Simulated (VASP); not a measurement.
# SnTe (Fm-3m) in VASP: further runs

Runs on SnTe. Level: HSE06. Tasks: single point, relaxation of cell and atoms.

Program: VASP 6.6.1. These are calculated values, not measurements. Logs are shortened: lines on timing, memory, paths and dates and some standing lists are left out, and cuts for length are marked.

## (1) The cell of the first run

It takes space group Fm-3m (No. 225, cubic). Conventional cell: a = 6.302 Å, b = 6.302 Å, c = 6.302 Å, α = 90.00°, β = 90.00°, γ = 90.00°. Te (site symmetry m-3m) has 6 Sn at 3.15 Å within 4.1 Å. Within 4.1 Å of Sn (site symmetry m-3m) lie 6 Te at 3.15 Å.

## (2) Single point, HSE06, non-collinear spin, zero start, spin-orbit coupling

POSCAR

```
SnTe
1.0
    0.0000000000      3.1508500000      3.1508500000
    3.1508500000      0.0000000000      3.1508500000
    3.1508500000      3.1508500000      0.0000000000
Te Sn
1 1
Direct
    0.5000000000      0.5000000000      0.5000000000
    0.0000000000      0.0000000000      0.0000000000
```

INCAR.step1

```
SYSTEM = SnTe
PREC = Accurate
ENCUT = 400
EDIFF = 1E-5
ISMEAR = -1
SIGMA = 0.05
LREAL = .False.
LASPH = .True.
NELM = 200
ALGO = Normal
ISIF = 2
LWAVE = .True.
LNONCOLLINEAR = .True.
MAGMOM = 0 0 0 0 0 0
LORBIT = 11
LSORBIT = .True.
GGA_COMPAT = .False.
LORBMOM = .True.
NBANDS = 32
GGA = PE
```

INCAR.step2

```
SYSTEM = SnTe
PREC = Accurate
ENCUT = 400
EDIFF = 1E-6
ISMEAR = -1
SIGMA = 0.05
LREAL = .False.
LASPH = .True.
NELM = 200
ALGO = Normal
ISIF = 2
LWAVE = .False.
LCHARG = .True.
LNONCOLLINEAR = .True.
MAGMOM = 0 0 0 0 0 0
LORBIT = 11
LSORBIT = .True.
GGA_COMPAT = .False.
LORBMOM = .True.
GGA = PE
LHFCALC = .True.
HFSCREEN = 0.2079
PRECFOCK = Normal
LVHAR = .True.
NBANDS = 32
ISTART = 1
```

KPOINTS

```
regular mesh
0
Gamma
  3 3 3
  0 0 0
```

Potentials or basis: VASP PAW PBE potentials, release 64 (Te, Sn_d).

Launch:

```
$ cat potpaw_PBE.64/Te/POTCAR potpaw_PBE.64/Sn_d/POTCAR > POTCAR
$ cp INCAR.step1 INCAR
$ mpirun -np 1 vasp_ncl > vasp.out
$ cp INCAR.step2 INCAR
$ mpirun -np 1 vasp_ncl > vasp.out
```

OUTCAR:

```text
SYSTEM = SnTe
   PREC = Accurate
   ENCUT = 400
   EDIFF = 1E-6
   ISMEAR = -1
   LREAL = .False.
   LASPH = .True.
   NELM = 200
   ISIF = 2
   LNONCOLLINEAR = .True.
   LORBIT = 11
   LSORBIT = .True.
   GGA = PE
   LHFCALC = .True.
   HFSCREEN = 0.2079
   PRECFOCK = Normal
   ISTART = 1

 ion  position               nearest neighbor table
   1  0.500  0.500  0.500-   2 3.15   2 3.15   2 3.15   2 3.15   2 3.15   2 3.15
   2  0.000  0.000  0.000-   1 3.15   1 3.15   1 3.15   1 3.15   1 3.15   1 3.15

  LATTYP: Found a face centered cubic cell.
 ALAT       =     6.3017000000

  Lattice vectors:

 A1 = (   0.0000000000,   3.1508500000,   3.1508500000)
 A2 = (   3.1508500000,   0.0000000000,   3.1508500000)
 A3 = (   3.1508500000,   3.1508500000,   0.0000000000)

Analysis of symmetry for initial positions (statically):
=====================================================================
 Subroutine PRICEL returns:
 Original cell was already a primitive cell.

 Routine SETGRP: Setting up the symmetry group for a
 face centered cubic supercell.

 Subroutine GETGRP returns: Found 48 space group operations
 (whereof 48 operations were pure point group operations)
 out of a pool of 48 trial point group operations.

The static configuration has the point symmetry O_h .

Analysis of symmetry for dynamics (positions and initial velocities):
=====================================================================
 Subroutine PRICEL returns:
 Original cell was already a primitive cell.

 Routine SETGRP: Setting up the symmetry group for a
 face centered cubic supercell.

 Subroutine GETGRP returns: Found 48 space group operations
 (whereof 48 operations were pure point group operations)
 out of a pool of 48 trial point group operations.

The dynamic configuration has the point symmetry O_h .

Analysis of structural, dynamic, and magnetic symmetry:
=====================================================================
 Subroutine PRICEL returns:
 Original cell was already a primitive cell.

 Routine SETGRP: Setting up the symmetry group for a
 face centered cubic supercell.

 Subroutine GETGRP returns: Found 48 space group operations
 (whereof 48 operations were pure point group operations)
 out of a pool of 48 trial point group operations.

The overall configuration has the point symmetry O_h .

 Subroutine INISYM returns: Found 48 space group operations
 (whereof 48 operations are pure point group operations),
 and found     1 'primitive' translations

----------------------------------------------------------------------------------------

                                     Primitive cell

  volume of cell :      62.5624

  direct lattice vectors                    reciprocal lattice vectors
     0.000000000  3.150850000  3.150850000    -0.158687338  0.158687338  0.158687338
     3.150850000  0.000000000  3.150850000     0.158687338 -0.158687338  0.158687338
     3.150850000  3.150850000  0.000000000     0.158687338  0.158687338 -0.158687338

  length of vectors
     4.455974803  4.455974803  4.455974803     0.274854533  0.274854533  0.274854533

  position of ions in fractional coordinates (direct lattice)
     0.500000000  0.500000000  0.500000000
     0.000000000  0.000000000  0.000000000

  ion indices of the primitive-cell ions
   primitive index   ion index
                 1           1
                 2           2

----------------------------------------------------------------------------------------

 KPOINTS: regular mesh

Automatic generation of k-mesh.
 Grid dimensions read from file:
 generate k-points for:    3    3    3

 Generating k-lattice:

  Cartesian coordinates                     Fractional coordinates (reciprocal lattice)
    -0.052895779  0.052895779  0.052895779     0.333333333  0.000000000  0.000000000
[... 86 lines left out ...]

 number of electron      19.9999997 magnetization      -0.0000000     -0.0000000     -0.0000000

 number of electron      19.9999997 magnetization       0.0000000      0.0000000      0.0000000

 Free energy of the ion-electron system (eV)
  ---------------------------------------------------
  ext. energy  EPLUGINS =         0.00000000
  ---------------------------------------------------
  free energy    TOTEN  =        -9.25549364 eV

  energy without entropy =       -9.25549339  energy(sigma->0) =       -9.25549351

 E-fermi :   6.9631     XC(G=0):  -7.9310

 val. band max:        6.2065921425   @ k =   0.3333   0.0000   0.0000
 cond. band min:       7.7195765636   @ k =   0.3333   0.0000   0.0000
 fundamental gap:      1.5129844211
 Fermi energy:         6.9630709988

 k-point     1 :       0.0000    0.0000    0.0000
  band No.  band energies     occupation
      1     -18.1045      1.00000
      2     -18.1045      1.00000
      3     -18.1045      1.00000
      4     -18.1045      1.00000
      5     -17.0434      1.00000
      6     -17.0434      1.00000
[... 129 lines left out ...]
     31      15.0842      0.00000
     32      15.0842      0.00000

------------------------ aborting loop because EDIFF is reached ----------------------------------------

  FORCE on cell =-STRESS in cart. coord.  units (eV):
  Direction    XX          YY          ZZ          XY          YZ          ZX
  --------------------------------------------------------------------------------------
  -------------------------------------------------------------------------------------
  Total        0.3033509      0.3033509      0.3033509      0.0000000      0.0000000      0.0000000
  in kB        7.7685996      7.7685996      7.7685996      0.0000000      0.0000000      0.0000000
  external PRESSURE =       7.7685996 kB  Pullay stress =       0.0000000 kB

 VOLUME and BASIS-vectors are now :
 -----------------------------------------------------------------------------
  energy-cutoff  :      400.00
  volume of cell :       62.56
      direct lattice vectors                 reciprocal lattice vectors
     0.000000000  3.150850000  3.150850000    -0.158687338  0.158687338  0.158687338
     3.150850000  0.000000000  3.150850000     0.158687338 -0.158687338  0.158687338
     3.150850000  3.150850000  0.000000000     0.158687338  0.158687338 -0.158687338

 POSITION                                       TOTAL-FORCE (eV/Angst)
 -----------------------------------------------------------------------------------
      3.15085      3.15085      3.15085        -0.000000      0.000000      0.000000
      0.00000      0.00000      0.00000         0.000000     -0.000000     -0.000000
 -----------------------------------------------------------------------------------
    total drift:                               -0.000001      0.000000      0.000000

  FREE ENERGIE OF THE ION-ELECTRON SYSTEM (eV)
  ---------------------------------------------------
  free  energy   TOTEN  =        -9.2554936424 eV

  energy  without entropy=       -9.2554933855  energy(sigma->0) =       -9.25549351

 orbital moment (x)

 # of ion     p       d       tot
 ----------------------------------------
  1        -0.000   0.000  -0.000
  2        -0.000   0.000   0.000
 ----------------------------------------
           -0.000   0.000  -0.000

 orbital moment (y)

 # of ion     p       d       tot
 ----------------------------------------
  1        -0.000   0.000  -0.000
  2        -0.000   0.000  -0.000
 ----------------------------------------
           -0.000   0.000  -0.000

 orbital moment (z)

 # of ion     p       d       tot
 ----------------------------------------
  1        -0.000   0.000  -0.000
  2        -0.000   0.000  -0.000
 ----------------------------------------
           -0.000   0.000  -0.000

 Spin-Orbit-Coupling matrix elements

 Ion:    1  E_soc:     -0.1724200
 l=   1
     0.0000000    -0.0286822    -0.0286822
    -0.0286822     0.0000000    -0.0286822
    -0.0286822    -0.0286822     0.0000000
 l=   2
     0.0000000    -0.0000078     0.0000000    -0.0000078    -0.0000466
    -0.0000078     0.0000000    -0.0000350    -0.0000078    -0.0000117
     0.0000000    -0.0000350     0.0000000    -0.0000350     0.0000000
    -0.0000078    -0.0000078    -0.0000350     0.0000000    -0.0000117
    -0.0000466    -0.0000117     0.0000000    -0.0000117     0.0000000
 l=   3
     0.0000000     0.0000000     0.0000000     0.0000000     0.0000000     0.0000000     0.0000000
     0.0000000     0.0000000     0.0000000     0.0000000     0.0000000     0.0000000     0.0000000
     0.0000000     0.0000000     0.0000000     0.0000000     0.0000000     0.0000000     0.0000000
     0.0000000     0.0000000     0.0000000     0.0000000     0.0000000     0.0000000     0.0000000
     0.0000000     0.0000000     0.0000000     0.0000000     0.0000000     0.0000000     0.0000000
     0.0000000     0.0000000     0.0000000     0.0000000     0.0000000     0.0000000     0.0000000
     0.0000000     0.0000000     0.0000000     0.0000000     0.0000000     0.0000000     0.0000000

 Ion:    2  E_soc:     -0.0730625
 l=   1
     0.0000000    -0.0063027    -0.0063027
    -0.0063027     0.0000000    -0.0063027
    -0.0063027    -0.0063027     0.0000000
 l=   2
     0.0000000    -0.0011526     0.0000000    -0.0011526    -0.0047217
    -0.0011526     0.0000000    -0.0035413    -0.0011526    -0.0011804
     0.0000000    -0.0035413     0.0000000    -0.0035413     0.0000000
    -0.0011526    -0.0011526    -0.0035413     0.0000000    -0.0011804
    -0.0047217    -0.0011804     0.0000000    -0.0011804     0.0000000
 l=   3
     0.0000000     0.0000000     0.0000000     0.0000000     0.0000000     0.0000000     0.0000000
     0.0000000     0.0000000     0.0000000     0.0000000     0.0000000     0.0000000     0.0000000
     0.0000000     0.0000000     0.0000000     0.0000000     0.0000000     0.0000000     0.0000000
     0.0000000     0.0000000     0.0000000     0.0000000     0.0000000     0.0000000     0.0000000
     0.0000000     0.0000000     0.0000000     0.0000000     0.0000000     0.0000000     0.0000000
     0.0000000     0.0000000     0.0000000     0.0000000     0.0000000     0.0000000     0.0000000
     0.0000000     0.0000000     0.0000000     0.0000000     0.0000000     0.0000000     0.0000000

 total charge

# of ion       s       p       d       tot
------------------------------------------
    1        1.375   2.077   0.028   3.480
    2        1.380   0.738   9.987  12.105
--------------------------------------------------
tot          2.755   2.815  10.015  15.585

 magnetization (x)

# of ion       s       p       d       tot
------------------------------------------
    1        0.000   0.000  -0.000  -0.000
    2        0.000   0.000   0.000   0.000
--------------------------------------------------
tot          0.000   0.000  -0.000   0.000

 magnetization (y)

# of ion       s       p       d       tot
------------------------------------------
    1        0.000   0.000  -0.000   0.000
    2        0.000   0.000  -0.000   0.000
--------------------------------------------------
tot          0.000   0.000  -0.000   0.000

 magnetization (z)

# of ion       s       p       d       tot
------------------------------------------
    1        0.000   0.000   0.000   0.000
    2        0.000   0.000   0.000   0.000
--------------------------------------------------
tot          0.000   0.000   0.000   0.000
```

It took 25 min on 1 thread of Oxide Virtual Turin-like, shared host; peak memory 0.35 GiB.

Results:

```yaml
Free_energy: -9.2555 eV
Pressure: 0.8 GPa
Net_moment: 0.00 μB per cell
Valence_electrons_inside_the_program's_atomic_spheres: Te 3.48; Sn 12.11
```

Moments on the atoms (μB; x, y, z):
```
Te  0.00 0.00 0.00
Sn  0.00 0.00 0.00
```

Caveat: the k points lie up to 0.58 Å⁻¹ apart; this odd mesh misses L, so gap, dielectric constants and Born charges aren't listed; the PAW data sets were made with another functional, which shifts forces and pressure a little.

## (3) Relaxation of cell and atoms, HSE06

POSCAR is that of step 2.

INCAR.step1

```
  PREC = Accurate
  ENCUT = 500
  EDIFF = 1E-5
  ISMEAR = -1
  SIGMA = 0.05
  LREAL = False
  LASPH = True
  NELM = 120
  ALGO = Normal
  LWAVE = True
  LCHARG = False
  GGA = PE
  NBANDS = 17
  GGA_COMPAT = False
  IBRION = 2
  ISIF = 3
  EDIFFG = -0.005
  NELMIN = 4
  NSW = 100
```

INCAR.step2

```
  PREC = Accurate
  ENCUT = 500
  EDIFF = 1E-7
  ISMEAR = -1
  SIGMA = 0.05
  LREAL = False
  LASPH = True
  NELM = 120
  ALGO = Normal
  ISIF = 3
  LWAVE = False
  LCHARG = False
  GGA = PE
  LHFCALC = True
  HFSCREEN = 0.2079
  PRECFOCK = Normal
  IBRION = 2
  NSW = 60
  EDIFFG = -0.01
  ISTART = 1
  GGA_COMPAT = False
  NELMIN = 4
```

KPOINTS

```
Automatic mesh
0
Gamma
  4 4 4
```

Potentials or basis: VASP PAW PBE potentials, release 64 (Te, Sn_d).

Launch:

```
$ cat potpaw_PBE.64/Te/POTCAR potpaw_PBE.64/Sn_d/POTCAR > POTCAR
$ cp INCAR.step1 INCAR
$ mpirun -np 1 vasp_std > vasp.out
$ cp INCAR.step2 INCAR
$ mpirun -np 1 vasp_std > vasp.out
```

Run time: 61 min. Hardware: 1 thread of Oxide Virtual Turin-like, shared host; peak memory 0.29 GiB.

The run converged. Its results:

| Quantity | Value |
| --- | --- |
| Free energy | -9.0240 eV |
| Relaxed volume | 31.86 Å³/atom |
| Relaxed cell | a = 4.483 Å, b = 4.483 Å, c = 4.483 Å, α = 60.00°, β = 60.00°, γ = 60.00° |
| Space group after relaxing (to 0.1 Å) | Fm-3m (No. 225) |
| Energy gained by relaxing | 1.2 meV/atom |
| Ionic steps | 2 |
| Pressure after relaxing | 0.0 GPa |
| Band gap on the k mesh | 0.11 eV |

Step by step:
| step | energy change (eV) | largest force (eV/Å) | pressure (GPa) | volume (Å³) |
| --- | --- | --- | --- | --- |
| 1 | 0.0000 | 0.0000 | 0.65 | 62.56 |
| 2 | -0.0025 | 0.0000 | 0.03 | 63.72 |

Final structure:
```
Te Sn
1.0
     0.00000    3.17017    3.17017
     3.17017    0.00000    3.17017
     3.17017    3.17017    0.00000
Te Sn
1 1
Direct
  0.50000 0.50000 0.50000
  0.00000 0.00000 0.00000
```

Levels at points of the mesh, in eV from the valence-band top:
```tsv
k point	band 8	band 9	band 10	band 11	band 12	band 13
(0.00, 0.00, 0.00)	-2.55	-2.55	-2.55	3.78	3.78	3.78
(0.50, 0.00, 0.00)	-2.21	-2.21	0.00	0.11	0.52	0.52
(0.50, 0.50, 0.00)	-6.28	-4.27	-4.27	2.42	5.44	5.44
```

Caveat: the k points lie up to 0.43 Å⁻¹ apart in the final cell; the PAW data sets were made with another functional, which shifts forces and pressure a little; spin-orbit coupling is left out, which moves the levels of the heavy elements. Zero-point motion and thermal expansion aren't in these numbers.
